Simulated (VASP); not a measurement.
# Mg8HO8 (a cell with a defect) in VASP: further runs, part 2 of 2

VASP 6.6.1. Earlier steps stand in the parts before.

### 3 Single point, PBE

File INCAR:

```
ALGO = Normal
EDIFF = 1E-7
ENCUT = 520
GGA = PE
ISIF = 2
ISMEAR = 0
LASPH = T
LCHARG = F
LREAL = Auto
LWAVE = F
NBANDS = 46
NELECT = 64.0
NELM = 80
PREC = Accurate
SIGMA = 0.05
```

File KPOINTS:

```
k-points
0
Gamma
  2 2 2
```

File POSCAR:

```
Mg8HO8
1.0
    0.0000000000      4.2270000000      4.2270000000
    4.2270000000      0.0000000000      4.2270000000
    4.2270000000      4.2270000000      0.0000000000
Mg O H
8 8 1
Direct
    0.0085156139     -0.0087498226      0.0073050627
   -0.0079212207     -0.0023721315      0.4995684883
   -0.0106309439      0.5044270168     -0.0002391767
   -0.0083038798      0.5094900639      0.4997864916
    0.4723979181     -0.0126061036      0.0081436007
    0.4903035250      0.0071525905      0.4941055122
    0.4698831322      0.5345285072      0.0089169624
    0.4810313461      0.5089696002      0.5001127277
    0.2459151881      0.2556407618      0.2419714928
    0.2392938254      0.2524601372      0.7502753726
    0.2333890466      0.7538226875      0.2592499409
    0.2390594985      0.7565423468      0.7505778330
    0.7384208659      0.2564378992      0.2443482375
    0.7396097705      0.2557860185      0.7469849775
    0.7390199905      0.7573769813      0.2457801041
    0.7357786846      0.7561231370      0.7507874379
    0.6587072392      0.2011184055     -0.0526048025
```

Potentials or basis: VASP PAW PBE potentials, release 64 (Mg, O, H).

The run is started by

```sh
> cat potpaw_PBE.64/Mg/POTCAR potpaw_PBE.64/O/POTCAR potpaw_PBE.64/H/POTCAR > POTCAR
> mpirun -np 1 vasp_std > vasp.out
```

It took 2.3 min on 1 thread of Intel Xeon 8481C, shared host; peak memory 0.33 GiB.

The run converged. Its results:

```yaml
Free_energy: -102.1297 eV
Largest_force: 0.186 eV/Å
```

Forces on the atoms (eV/Å):
```
Mg  -0.013  0.031  0.017
Mg   0.007  0.004 -0.008
Mg   0.003 -0.021  0.009
Mg   0.006  0.004  0.001
Mg   0.003 -0.028 -0.012
Mg   0.008  0.001 -0.007
Mg  -0.003 -0.024  0.002
Mg   0.005 -0.011 -0.006
O    0.021 -0.005 -0.013
O    0.010 -0.005  0.002
O    0.006  0.008 -0.006
O    0.005 -0.008  0.003
O    0.004 -0.007  0.002
O   -0.073 -0.070  0.080
O    0.009 -0.023  0.023
O    0.007 -0.008  0.002
H   -0.006  0.164 -0.089
```

Levels at points of the mesh, in eV from the Fermi level:
```csv
k point,band 28,band 29,band 30,band 31,band 32,band 33,band 34,band 35,band 36,band 37
"(0.00, 0.00, 0.00)",-0.71,-0.69,-0.37,-0.32,-0.31,3.82,6.11,7.44,7.60,7.63
"(0.50, 0.00, 0.00)",-1.12,-0.66,-0.61,-0.59,-0.56,5.60,6.70,8.03,9.03,9.17
"(0.00, 0.50, 0.00)",-1.13,-0.65,-0.62,-0.58,-0.57,5.47,6.71,8.03,9.07,9.17
"(0.00, 0.00, 0.50)",-1.09,-0.67,-0.65,-0.56,-0.55,6.12,6.68,7.85,9.13,9.23
"(0.50, 0.50, 0.50)",-1.12,-0.65,-0.62,-0.58,-0.57,5.52,6.71,8.03,9.05,9.16
"(0.50, 0.50, 0.00)",-1.13,-0.85,-0.83,-0.79,-0.70,6.43,7.54,8.29,8.87,9.03
"(0.00, 0.50, 0.50)",-1.13,-0.86,-0.83,-0.79,-0.70,6.47,7.53,8.28,8.89,9.04
"(0.50, 0.00, 0.50)",-1.15,-0.84,-0.81,-0.77,-0.68,6.35,7.57,8.31,8.84,9.04
```

Caveat: the k points lie up to 0.64 Å⁻¹ apart; the cell carries a net charge on a neutralising background, which shifts energy and pressure; the cell is charged against a uniform background, so pressure and absolute levels hang on convention.

### 4 Single point, PBE

File INCAR:

```
PREC = Accurate
ENCUT = 520
EDIFF = 1E-7
ISMEAR = 0
SIGMA = 0.05
LREAL = Auto
LASPH = True
NELM = 100
ALGO = Normal
ISIF = 2
LWAVE = False
LCHARG = False
GGA = PE
NBANDS = 46
NELECT = 64.0
```

File KPOINTS:

```
Automatic mesh
0
Gamma
  2 2 2
```

File POSCAR:

```
Mg8HO8
1.0
    0.0000000000      4.2270000000      4.2270000000
    4.2270000000      0.0000000000      4.2270000000
    4.2270000000      4.2270000000      0.0000000000
Mg O H
8 8 1
Direct
   -0.0088948427     -0.0007611781      0.0104626212
   -0.0089082091     -0.0007414242      0.4991428909
   -0.0031770759      0.5010926189      0.0010185711
   -0.0089186184      0.5105372605      0.4991556660
    0.4833659806     -0.0220264963      0.0193205583
    0.4911786137      0.0029600189      0.5029171990
    0.4833397208      0.5194272534      0.0194002839
    0.4833044713      0.5195443577      0.4776146203
    0.2462428436      0.2525324107      0.2487379938
    0.2463336882      0.2525631654      0.7524427490
    0.2319911285      0.7560966406      0.2558946061
    0.2463921221      0.7486074048      0.7524628578
    0.7403899929      0.2555870594      0.2519854507
    0.7408134611      0.2530441211      0.7530850485
    0.7404011119      0.7520637568      0.2519797729
    0.7404170807      0.7520560681      0.7555027206
    0.5394273717      0.3205787793     -0.1802487580
```

The run is started by

```sh
> cat potpaw_PBE.64/Mg/POTCAR potpaw_PBE.64/O/POTCAR potpaw_PBE.64/H/POTCAR > POTCAR
> mpirun -np 1 vasp_std > vasp.out
```

Wall time 2.3 min (1 thread of Intel Xeon 8481C, shared host); peak memory 0.33 GiB.

The run converged. Its results:

- Free energy: -102.1356 eV
- Largest force: 0.148 eV/Å

Forces on the atoms (eV/Å):
```
Mg   0.004  0.000 -0.005
Mg   0.000 -0.004 -0.005
Mg   0.005 -0.006 -0.005
Mg   0.005 -0.004  0.000
Mg  -0.008  0.008 -0.029
Mg  -0.002  0.002  0.002
Mg   0.028  0.007  0.008
Mg  -0.007 -0.027  0.008
O   -0.002  0.000  0.001
O   -0.001  0.001  0.000
O    0.006 -0.006 -0.006
O    0.001  0.000  0.001
O   -0.001  0.001  0.001
O   -0.086  0.084  0.087
O   -0.001  0.001  0.001
O   -0.001  0.001  0.001
H    0.060 -0.057 -0.062
```

Levels at points of the mesh, in eV from the Fermi level:
| k point | band 28 | band 29 | band 30 | band 31 | band 32 | band 33 | band 34 | band 35 | band 36 | band 37 |
| --- | --- | --- | --- | --- | --- | --- | --- | --- | --- | --- |
| (0.00, 0.00, 0.00) | -0.69 | -0.69 | -0.36 | -0.31 | -0.31 | 3.83 | 6.10 | 7.44 | 7.62 | 7.62 |
| (0.50, 0.00, 0.00) | -1.09 | -0.66 | -0.66 | -0.55 | -0.55 | 6.13 | 6.67 | 7.85 | 9.12 | 9.24 |
| (0.00, 0.50, 0.00) | -1.12 | -0.65 | -0.61 | -0.58 | -0.57 | 5.54 | 6.71 | 8.03 | 9.06 | 9.18 |
| (0.00, 0.00, 0.50) | -1.12 | -0.65 | -0.61 | -0.58 | -0.57 | 5.54 | 6.71 | 8.03 | 9.06 | 9.18 |
| (0.50, 0.50, 0.50) | -1.12 | -0.65 | -0.61 | -0.58 | -0.57 | 5.54 | 6.71 | 8.03 | 9.06 | 9.18 |
| (0.50, 0.50, 0.00) | -1.13 | -0.85 | -0.82 | -0.78 | -0.69 | 6.43 | 7.55 | 8.30 | 8.86 | 9.04 |
| (0.00, 0.50, 0.50) | -1.13 | -0.85 | -0.82 | -0.78 | -0.69 | 6.43 | 7.55 | 8.30 | 8.86 | 9.04 |
| (0.50, 0.00, 0.50) | -1.13 | -0.85 | -0.82 | -0.78 | -0.69 | 6.44 | 7.55 | 8.30 | 8.86 | 9.04 |

Caveat: the k points lie up to 0.64 Å⁻¹ apart; the cell carries a net charge on a neutralising background, which shifts energy and pressure; the cell is charged against a uniform background, so pressure and absolute levels hang on convention.

### 5 Single point, PBE

File INCAR:

```
PREC = Accurate ; ENCUT = 520
EDIFF = 1E-7 ; ISMEAR = 0
SIGMA = 0.05 ; LREAL = Auto
LASPH = True ; NELM = 80
ALGO = Normal ; ISIF = 2
LWAVE = False ; LCHARG = False
GGA = PE ; NBANDS = 46
NELECT = 64.0
```

KPOINTS is that of step 4.

File POSCAR:

```
Mg8HO8
1.0
    0.0000000000      4.2270000000      4.2270000000
    4.2270000000      0.0000000000      4.2270000000
    4.2270000000      4.2270000000      0.0000000000
Mg O H
8 8 1
Direct
    0.0218895198      0.0168739058     -0.0197762006
   -0.0031366217      0.0089203927      0.4967133901
    0.0005451857      0.5090524012     -0.0108565176
    0.0005936835      0.5089927845      0.5004467708
    0.4801990774      0.0169097469     -0.0199530400
    0.4803718950      0.0168810031      0.5217383487
    0.4988328602      0.5029412113     -0.0013232789
    0.4892960729      0.5090457771      0.5003987462
    0.2513936598      0.2532751360      0.2472204873
    0.2437090135      0.2682472203      0.7435628105
    0.2478556896      0.7595824462      0.2440537024
    0.2478387745      0.7595818547      0.7476904424
    0.7474158978      0.2533863260      0.2472609416
    0.7473754436      0.2532777383      0.7512361013
    0.7474859238      0.7572183582      0.2473482375
    0.7442025077      0.7595869411      0.7477049917
    0.6801417081     -0.0416541282      0.1799959782
```

The run is started by

```sh
> cat potpaw_PBE.64/Mg/POTCAR potpaw_PBE.64/O/POTCAR potpaw_PBE.64/H/POTCAR > POTCAR
> mpirun -np 1 vasp_std > vasp.out
```

Wall time 2.4 min (1 thread of Intel Xeon 8481C, shared host); peak memory 0.33 GiB.

It converged, with:

* Free energy: -102.1357 eV
* Largest force: 0.142 eV/Å

Forces on the atoms (eV/Å):
```
Mg  -0.009  0.010  0.024
Mg  -0.008  0.007 -0.007
Mg  -0.009  0.000  0.000
Mg   0.002  0.008  0.002
Mg  -0.009 -0.023 -0.009
Mg   0.024  0.010 -0.010
Mg   0.009 -0.008  0.009
Mg   0.001  0.000 -0.009
O   -0.001  0.001  0.004
O    0.002 -0.003  0.002
O   -0.002  0.000  0.000
O   -0.001  0.000 -0.001
O   -0.002 -0.004 -0.002
O    0.005  0.002 -0.002
O   -0.084  0.077 -0.084
O    0.000 -0.001 -0.001
H    0.082 -0.076  0.082
```

Levels at points of the mesh, in eV from the Fermi level:
```
           k point  band 28  band 29  band 30  band 31  band 32  band 33  band 34  band 35  band 36  band 37
(0.00, 0.00, 0.00)    -0.69    -0.69    -0.36    -0.30    -0.30     3.83     6.11     7.45     7.63     7.63
(0.50, 0.00, 0.00)    -1.11    -0.64    -0.61    -0.57    -0.56     5.54     6.72     8.04     9.06     9.18
(0.00, 0.50, 0.00)    -1.08    -0.65    -0.65    -0.55    -0.55     6.13     6.68     7.86     9.14     9.24
(0.00, 0.00, 0.50)    -1.11    -0.64    -0.61    -0.57    -0.56     5.54     6.72     8.04     9.06     9.18
(0.50, 0.50, 0.50)    -1.11    -0.64    -0.61    -0.57    -0.56     5.54     6.72     8.04     9.06     9.18
(0.50, 0.50, 0.00)    -1.12    -0.84    -0.81    -0.77    -0.68     6.43     7.56     8.30     8.88     9.05
(0.00, 0.50, 0.50)    -1.12    -0.84    -0.81    -0.77    -0.68     6.43     7.56     8.30     8.88     9.05
(0.50, 0.00, 0.50)    -1.12    -0.84    -0.81    -0.77    -0.68     6.43     7.55     8.30     8.88     9.05
```

Caveat: the k points lie up to 0.64 Å⁻¹ apart; the cell carries a net charge on a neutralising background, which shifts energy and pressure; the cell is charged against a uniform background, so pressure and absolute levels hang on convention.
